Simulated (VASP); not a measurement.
Crystal: Ba3Au.

```
Ba Au
1.0
     7.26519    0.00000    0.00000
    -3.63259    6.29184    0.00000
     0.00000    0.00000    5.83143
Ba Au
6 2
Direct
  0.83300 0.66600 0.25000
  0.16700 0.83300 0.75000
  0.33400 0.16700 0.25000
  0.16700 0.33400 0.75000
  0.83300 0.16700 0.25000
  0.66600 0.83300 0.75000
  0.33333 0.66667 0.25000
  0.66667 0.33333 0.75000
```

* Program: VASP 6.6.1
* Task: relaxation of cell and atoms
* Functional: PBE
* Potentials or basis: VASP PAW PBE potentials, release 64 (Ba_sv, Au)
* Cutoff: 600 eV
* k mesh: 3 × 3 × 4
* Occupations: gaussian, width 0.1 eV
* Spin: no spin polarisation

At the start: pressure 5.8 GPa; volume 33.32 Å³/atom.

Where does the relaxation end?

Over 35 steps the energy falls by 252.6 meV/atom and the volume is 53.53 Å³/atom (+60.6 %); space group P6_3/mmc (No. 194, to 0.1 Å) before and after.

Step by step:
| step | energy change (eV) | largest force (eV/Å) | pressure (GPa) | volume (Å³) |
| --- | --- | --- | --- | --- |
| 1 | 0.0000 | 0.8801 | 5.76 | 266.56 |
| 2 | -1.1889 | 0.4673 | 1.32 | 315.53 |
| 3 | -1.3239 | 0.2152 | -0.47 | 350.88 |
| 4 | -1.3304 | 0.2532 | -0.22 | 344.59 |
| 5 | -1.3302 | 0.2639 | -0.14 | 342.90 |
| 6 | -1.3523 | 0.2028 | -0.10 | 341.03 |
| 7 | -1.3856 | 0.0148 | 0.06 | 335.46 |
| 8 | -1.3862 | 0.0173 | 0.09 | 334.55 |
| 9 | -1.3992 | 0.0165 | 0.03 | 335.51 |
| 10 | -1.4158 | 0.0093 | -0.08 | 337.36 |
| 11 | -1.4368 | 0.0371 | -0.15 | 340.16 |
| 12 | -1.5267 | 0.1838 | 0.40 | 341.87 |
| 13 | -0.7656 | 0.2589 | 4.70 | 327.77 |
| 14 | -1.5619 | 0.1362 | 0.89 | 341.21 |
| 15 | -1.4438 | 0.0497 | 2.38 | 336.68 |
| 16 | -1.5486 | 0.1158 | 1.56 | 339.50 |
| 17 | -1.5276 | 0.1022 | 1.80 | 338.72 |
| 18 | -1.5299 | 0.1034 | 1.80 | 339.10 |
| 19 | -1.5365 | 0.1064 | 1.81 | 340.22 |
| 20 | -1.5480 | 0.1114 | 1.83 | 342.42 |
| 21 | -1.5638 | 0.1156 | 1.89 | 346.68 |
| 22 | -1.5638 | 0.0988 | 2.09 | 354.57 |
| 23 | -1.6019 | 0.1209 | 1.93 | 358.62 |
| 24 | -1.6986 | 0.1808 | 1.48 | 370.86 |
| 25 | -1.8224 | 0.2666 | 0.77 | 395.84 |
| 26 | -1.8567 | 0.3777 | -0.24 | 447.69 |
| 27 | -1.8792 | 0.3217 | 0.20 | 423.37 |
| 28 | -1.8802 | 0.3290 | 0.15 | 426.30 |
| 29 | -1.9043 | 0.3078 | 0.12 | 426.81 |
| 30 | -1.9613 | 0.2436 | 0.05 | 428.24 |
| 31 | -2.0139 | 0.1086 | -0.10 | 430.68 |
| 32 | -2.0150 | 0.0863 | -0.12 | 431.00 |
| 33 | -2.0187 | 0.0468 | 0.01 | 428.33 |
| 34 | -2.0190 | 0.0247 | 0.09 | 426.90 |
| 35 | -2.0207 | 0.0195 | 0.09 | 428.22 |

Final structure:
```
CELL_PARAMETERS angstrom
10.43407 0.00000 0.00000
-5.21703 9.03617 0.00000
0.00000 0.00000 4.54185
ATOMIC_POSITIONS crystal
Ba 0.79836 0.59672 0.25000
Ba 0.20164 0.79836 0.75000
Ba 0.40328 0.20164 0.25000
Ba 0.20164 0.40328 0.75000
Ba 0.79836 0.20164 0.25000
Ba 0.59672 0.79836 0.75000
Au 0.33333 0.66667 0.25000
Au 0.66667 0.33333 0.75000
```

Caveat: the volume moved by over 15 % at a fixed basis, so the end points are rough.

The PBE cell relaxation behind this (8 atoms in its input) took 60 min of wall time on one MPI rank of Intel Xeon 6975P-C (Granite Rapids). The command was `mpirun -np 1 vasp_std > vasp.out`. The host was shared, so the time is rough.
